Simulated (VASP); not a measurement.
# InHgH3 (P6_3/mmc) in VASP: relaxation of cell and atoms with PBE

Aim: the relaxation of cell and atoms of InHgH3 with PBE.

All numbers are computed with VASP 6.6.1; they aren't measurements. Logs are shortened: lines on timing, memory, paths and dates and some standing lists are left out, and cuts for length are marked.

**1. The cell of the first run**

The structure is hexagonal, space group P6_3/mmc (No. 194). The conventional cell has a = 7.044 Å, b = 7.044 Å, c = 5.539 Å, α = 90.00°, β = 90.00°, γ = 120.00°. Within 2.8 Å of In (site symmetry -3m) lie 6 H at 2.02 Å and 2 In at 2.77 Å. Within 4.7 Å of Hg (site symmetry -6m2) lie 12 H at 3.57 to 3.79 Å and 6 In at 4.30 Å. Within 2.7 Å of H (site symmetry mm2) lie 2 In at 2.02 Å and 2 H at 2.56 Å.

**2. Relaxation of cell and atoms, PBE**

Input file INCAR:

```
SYSTEM = InHgH3
PREC = Accurate
ENCUT = 600
EDIFF = 1E-7
ISMEAR = 0
SIGMA = 0.1
LREAL = .FALSE.
LASPH = .TRUE.
NELM = 100
ALGO = Normal
ISIF = 3
LWAVE = .FALSE.
LCHARG = .FALSE.
GGA = PE
IBRION = 2
NSW = 100
EDIFFG = -0.01
```

Input file KPOINTS:

```
regular mesh
0
G
  6 6 8
  0 0 0
```

Input file POSCAR:

```
InHgH3
1.0
    7.0442471153      0.0000000000      0.0000000000
   -3.5221235576      6.1004969523      0.0000000000
    0.0000000000      0.0000000000      5.5385465236
In Hg H
2 2 6
Direct
    0.0000000000      0.0000000000      0.5000000000
    0.0000000000      0.0000000000      0.0000000000
    0.3333333333      0.6666666667      0.7500000000
    0.6666666667      0.3333333333      0.2500000000
    0.1210888830      0.2421777661      0.2500000000
    0.8789111170      0.1210888830      0.7500000000
    0.8789111170      0.7578222339      0.7500000000
    0.1210888830      0.8789111170      0.2500000000
    0.7578222339      0.8789111170      0.2500000000
    0.2421777661      0.1210888830      0.7500000000
```

Potentials or basis: VASP PAW PBE potentials, release 64 (In_d, Hg, H).

Run with:

```bash
> cat potpaw_PBE.64/In_d/POTCAR potpaw_PBE.64/Hg/POTCAR potpaw_PBE.64/H/POTCAR > POTCAR
> mpirun -np 1 vasp_std > vasp.out
```

OUTCAR:

```text
SYSTEM = InHgH3
   PREC = Accurate
   ENCUT = 600
   EDIFF = 1E-7
   ISMEAR = 0
   LREAL = .FALSE.
   LASPH = .TRUE.
   NELM = 100
   ISIF = 3
   GGA = PE
   IBRION = 2
   NSW = 100
   EDIFFG = -0.01

 ion  position               nearest neighbor table
   1  0.000  0.000  0.500-   6 2.02   8 2.02   7 2.02   5 2.02   9 2.02  10 2.02   2 2.77   2 2.77

   2  0.000  0.000  0.000-   6 2.02   8 2.02   7 2.02   5 2.02   9 2.02  10 2.02   1 2.77   1 2.77

   3  0.333  0.667  0.750-
   4  0.667  0.333  0.250-
   5  0.121  0.242  0.250-   1 2.02   2 2.02
   6  0.879  0.121  0.750-   1 2.02   2 2.02
   7  0.879  0.758  0.750-   1 2.02   2 2.02
   8  0.121  0.879  0.250-   1 2.02   2 2.02
   9  0.758  0.879  0.250-   1 2.02   2 2.02
  10  0.242  0.121  0.750-   1 2.02   2 2.02

  LATTYP: Found a hexagonal cell.
 ALAT       =     7.0442471153
 C/A-ratio  =     0.7862510263

  Lattice vectors:

 A1 = (   7.0442471153,   0.0000000000,   0.0000000000)
 A2 = (  -3.5221235576,   6.1004969523,   0.0000000000)
 A3 = (   0.0000000000,   0.0000000000,   5.5385465236)

Analysis of symmetry for initial positions (statically):
=====================================================================
 Subroutine PRICEL returns:
 Original cell was already a primitive cell.

 Routine SETGRP: Setting up the symmetry group for a
 hexagonal supercell.

 Subroutine GETGRP returns: Found 24 space group operations
 (whereof 12 operations were pure point group operations)
 out of a pool of 24 trial point group operations.

The static configuration has the point symmetry D_3d.
 The point group associated with its full space group is D_6h.

Analysis of symmetry for dynamics (positions and initial velocities):
=====================================================================
 Subroutine PRICEL returns:
 Original cell was already a primitive cell.

 Routine SETGRP: Setting up the symmetry group for a
 hexagonal supercell.

 Subroutine GETGRP returns: Found 24 space group operations
 (whereof 12 operations were pure point group operations)
 out of a pool of 24 trial point group operations.

The dynamic configuration has the point symmetry D_3d.
 The point group associated with its full space group is D_6h.

 Subroutine INISYM returns: Found 24 space group operations
 (whereof 12 operations are pure point group operations),
 and found     1 'primitive' translations

----------------------------------------------------------------------------------------

                                     Primitive cell

  volume of cell :     238.0102

  direct lattice vectors                    reciprocal lattice vectors
     7.044247115  0.000000000  0.000000000     0.141959813  0.081960536  0.000000000
    -3.522123558  6.100496952  0.000000000     0.000000000  0.163921072  0.000000000
     0.000000000  0.000000000  5.538546524     0.000000000  0.000000000  0.180552785

  length of vectors
     7.044247115  7.044247115  5.538546524     0.163921072  0.163921072  0.180552785

  position of ions in fractional coordinates (direct lattice)
     0.000000000  0.000000000  0.500000000
     0.000000000  0.000000000  0.000000000
     0.333333333  0.666666667  0.750000000
     0.666666667  0.333333333  0.250000000
     0.121088883  0.242177766  0.250000000
     0.878911117  0.121088883  0.750000000
     0.878911117  0.757822234  0.750000000
     0.121088883  0.878911117  0.250000000
     0.757822234  0.878911117  0.250000000
     0.242177766  0.121088883  0.750000000

  ion indices of the primitive-cell ions
   primitive index   ion index
                 1           1
                 2           2
                 3           3
                 4           4
                 5           5
                 6           6
                 7           7
                 8           8
                 9           9
                10          10

----------------------------------------------------------------------------------------

 KPOINTS: regular mesh

Automatic generation of k-mesh.
 Grid dimensions read from file:
 generate k-points for:    6    6    8

 Generating k-lattice:

  Cartesian coordinates                     Fractional coordinates (reciprocal lattice)
     0.023659969  0.013660089  0.000000000     0.166666667  0.000000000  0.000000000
     0.000000000  0.027320179  0.000000000     0.000000000  0.166666667  0.000000000
     0.000000000  0.000000000  0.022569098     0.000000000  0.000000000  0.125000000

  Length of vectors
     0.027320179  0.027320179  0.022569098

  Shift w.r.t. Gamma in fractional coordinates (k-lattice)
     0.000000000  0.000000000  0.000000000

 Subroutine IBZKPT returns following result:
 ===========================================

 Found     35 irreducible k-points:

 Following reciprocal coordinates:
            Coordinates               Weight
  0.000000  0.000000  0.000000      1.000000
  0.166667 -0.000000  0.000000      6.000000
  0.333333 -0.000000  0.000000      6.000000
  0.500000 -0.000000  0.000000      3.000000
  0.166667  0.166667  0.000000      6.000000
  0.333333  0.166667  0.000000     12.000000
[... 16 lines left out ...]
  0.166667 -0.000000  0.375000     12.000000
  0.333333 -0.000000  0.375000     12.000000
 [... further k-points ...]
   k-points           NKPTS =     35   k-points in BZ     NKDIM =     35   number of bands    NBANDS=     34
   number of dos      NEDOS =    301   number of ions     NIONS =     10
   total plane-waves  NPLWV = 150528
   dimension x,y,z NGX =    56 NGY =   56 NGZ =   48
   dimension x,y,z NGXF=   112 NGYF=  112 NGZF=   96
   ions per type =               2   2   6
   NGX,Y,Z   is equivalent  to a cutoff of  13.22, 13.22, 14.41 a.u.
   NGXF,Y,Z  is equivalent  to a cutoff of  26.43, 26.43, 28.82 a.u.
 SYSTEM =  InHgH3
   PREC   = accura    normal or accurate (medium, high low for compatibility)
   ISTART =      0    job   : 0-new  1-cont  2-samecut
   ICHARG =      2    charge: 1-file 2-atom 10-const
   ISPIN  =      1    spin polarized calculation?
   LNONCOLLINEAR =      F non collinear calculations
   LSORBIT =      F    spin-orbit coupling
   LASPH  =      T    aspherical Exc in radial PAW
   ENCUT  =  600.0 eV  44.10 Ry    6.64 a.u.  14.07 14.07 11.06*2*pi/ulx,y,z
   NELM   =    100;   NELMIN=  2; NELMDL= -5     # of ELM steps
   EDIFF  = 0.1E-06   stopping-criterion for ELM
   LREAL  =      F    real-space projection
   EDIFFG = -.1E-01   stopping-criterion for IOM
   NSW    =    100    number of steps for IOM
   IBRION =      2    ionic relax: 0-MD 1-quasi-New 2-CG
   NFREE  =      1    steps in history (QN), initial steepest desc. (CG)
   ISIF   =      3    stress and relaxation
   ISYM   =      2    0-nonsym 1-usesym 2-fastsym
   POTIM  = 0.5000    time-step for ionic-motion
   TEBEG  =    0.0;   TEEND  =   0.0 temperature during run
   PSTRESS=    0.0 pullay stress
   NELECT =      56.0000    total number of electrons
   NUPDOWN=      -1.0000    fix difference up-down
   EMIN   =  10.00;   EMAX   =-10.00  energy-range for DOS
   EFERMI =   0.00;   METHOD = LEGACY
   ISMEAR =     0;   SIGMA  =   0.10  broadening in eV -4-tet -1-fermi 0-gaus
   EFERMI_NEDOS =   21; number of points for ismear=-14 and -15
   IALGO  =     38    algorithm
   IMIX   =      4    mixing-type and parameters
     AMIX     =   0.40;   BMIX     =  1.00
     AMIX_MAG =   1.60;   BMIX_MAG =  1.00
  volume/ion in A,a.u.               =      23.80       160.62
  Fermi-wavevector in a.u.,A,eV,Ry     =   1.010661  1.909873 13.897484  1.021436
  Thomas-Fermi vector in A             =   2.143664
   LORBIT       =      0    0 simple, 1 ext, 2 COOP (PROOUT), +10 PAW based schemes
   GGA     = PE    functional components
   LHFCALC =     F    Hartree Fock is set to
   AEXX    =    0.0000 exact exchange contribution
   IVDW    =     0    specifies the selected vdW correction
   LEPSILON=     F    determine dielectric tensor
   LRPA    =     F    only Hartree local field effects (RPA)
 conjugate gradient relaxation of ions
 non-spin polarized calculation
 Gauss-broadening in eV      SIGMA  =   0.10
  energy-cutoff  :      600.00
  volume of cell :      238.01
 maximum number of plane-waves:      7974
   NGX = 29   NGY = 29   NGZ = 23

--------------------------------------- Ionic step        1  -------------------------------------------

 number of electron      55.9999992 magnetization

 Free energy of the ion-electron system (eV)
  ---------------------------------------------------
  ext. energy  EPLUGINS =         0.00000000
  ---------------------------------------------------
  free energy    TOTEN  =       -20.19149659 eV

  energy without entropy =      -20.16497677  energy(sigma->0) =      -20.17823668

------------------------ aborting loop because EDIFF is reached ----------------------------------------

  FORCE on cell =-STRESS in cart. coord.  units (eV):
  Direction    XX          YY          ZZ          XY          YZ          ZX
  --------------------------------------------------------------------------------------
  -------------------------------------------------------------------------------------
  Total        0.2762070      0.2762070     -0.6519916      0.0000000      0.0000000      0.0000000
  in kB        1.8593007      1.8593007     -4.3889134      0.0000000      0.0000000      0.0000000
  external PRESSURE =      -0.2234373 kB  Pullay stress =       0.0000000 kB
[... 337 lines left out ...]
  energy  without entropy=      -20.1882800329  energy(sigma->0) =      -20.19628760

--------------------------------------- Ionic step        9  -------------------------------------------

 number of electron      55.9999998 magnetization

 Free energy of the ion-electron system (eV)
  ---------------------------------------------------
  ext. energy  EPLUGINS =         0.00000000
  ---------------------------------------------------
  free energy    TOTEN  =       -20.20432788 eV

  energy without entropy =      -20.18830617  energy(sigma->0) =      -20.19631703

 E-fermi :  -1.2762     XC(G=0):  -6.9902

 val. band max:       -1.2781730053   @ k =   0.1667   0.1667   0.0000
 cond. band min:      -1.2727818957   @ k =   0.5000  -0.0000   0.0000
 fundamental gap:      0.0053911096
 Fermi energy:        -1.2761691264

 k-point     1 :       0.0000    0.0000    0.0000
  band No.  band energies     occupation
      1     -16.2171      2.00000
      2     -15.7800      2.00000
      3     -15.7800      2.00000
      4     -15.2983      2.00000
      5     -15.2983      2.00000
      6     -15.1974      2.00000
[... 877 lines left out ...]
     33       3.4679      0.00000
     34       3.8900      0.00000

 [... further k-points ...]

------------------------ aborting loop because EDIFF is reached ----------------------------------------

  FORCE on cell =-STRESS in cart. coord.  units (eV):
  Direction    XX          YY          ZZ          XY          YZ          ZX
  --------------------------------------------------------------------------------------
  -------------------------------------------------------------------------------------
  Total        0.0247903      0.0247903      0.0009772      0.0000000      0.0000000      0.0000000
  in kB        0.1668462      0.1668462      0.0065765      0.0000000      0.0000000      0.0000000
  external PRESSURE =       0.1134230 kB  Pullay stress =       0.0000000 kB
[... 25 lines left out ...]
  FREE ENERGIE OF THE ION-ELECTRON SYSTEM (eV)
  ---------------------------------------------------
  free  energy   TOTEN  =       -20.2043278833 eV

  energy  without entropy=      -20.1883061745  energy(sigma->0) =      -20.19631703

 reached required accuracy - stopping structural energy minimisation
```

It took 36 min on 1 thread of Intel Xeon 8259CL, shared host; peak memory 0.65 GiB.

Results:

```yaml
Free_energy: -20.2043 eV
Relaxed_volume: 23.81 Å³/atom
Relaxed_cell: a = 7.111 Å, b = 7.111 Å, c = 5.436 Å, α = 90.00°, β = 90.00°, γ = 120.00°
Space_group_after_relaxing_to_0.1_Å: P6_3/mmc (No. 194)
Energy_gained_by_relaxing: 1.3 meV/atom
Ionic_steps: 9
Pressure_after_relaxing: 0.0 GPa
Largest_force_after_relaxing: 0.006 eV/Å
Band_gap_on_the_k_mesh: zero (bands 28 and 29 overlap by 0.04 eV)
```

Forces in eV/Å, atoms in the order of the input:
```
In   0.000  0.000  0.000
In   0.000  0.000  0.000
Hg   0.000  0.000  0.000
Hg   0.000  0.000  0.000
H    0.000 -0.006  0.000
H    0.005 -0.003  0.000
H    0.000  0.006  0.000
H   -0.005  0.003  0.000
H    0.005  0.003  0.000
H   -0.005 -0.003  0.000
```

Step by step:
```tsv
step	energy change (eV)	largest force (eV/Å)	pressure (GPa)	volume (Å³)
1	0.0000	0.0360	-0.02	238.01
2	-0.0031	0.0355	-0.01	237.89
3	-0.0104	0.0305	0.03	237.53
4	-0.0008	0.0243	0.36	236.71
5	-0.0122	0.0238	0.07	237.35
6	-0.0125	0.0168	0.12	237.23
7	-0.0125	0.0186	0.11	237.26
8	-0.0128	0.0135	-0.02	238.31
9	-0.0128	0.0058	0.01	238.05
```

Final structure:
```
CELL_PARAMETERS angstrom
7.11084 0.00000 0.00000
-3.55542 6.15817 0.00000
0.00000 0.00000 5.43631
ATOMIC_POSITIONS crystal
In 0.00000 0.00000 0.50000
In 0.00000 0.00000 0.00000
Hg 0.33333 0.66667 0.75000
Hg 0.66667 0.33333 0.25000
H 0.12210 0.24420 0.25000
H 0.87790 0.12210 0.75000
H 0.87790 0.75580 0.75000
H 0.12210 0.87790 0.25000
H 0.75580 0.87790 0.25000
H 0.24420 0.12210 0.75000
```

Caveat: spin-orbit coupling is left out, which moves the levels of the heavy elements.
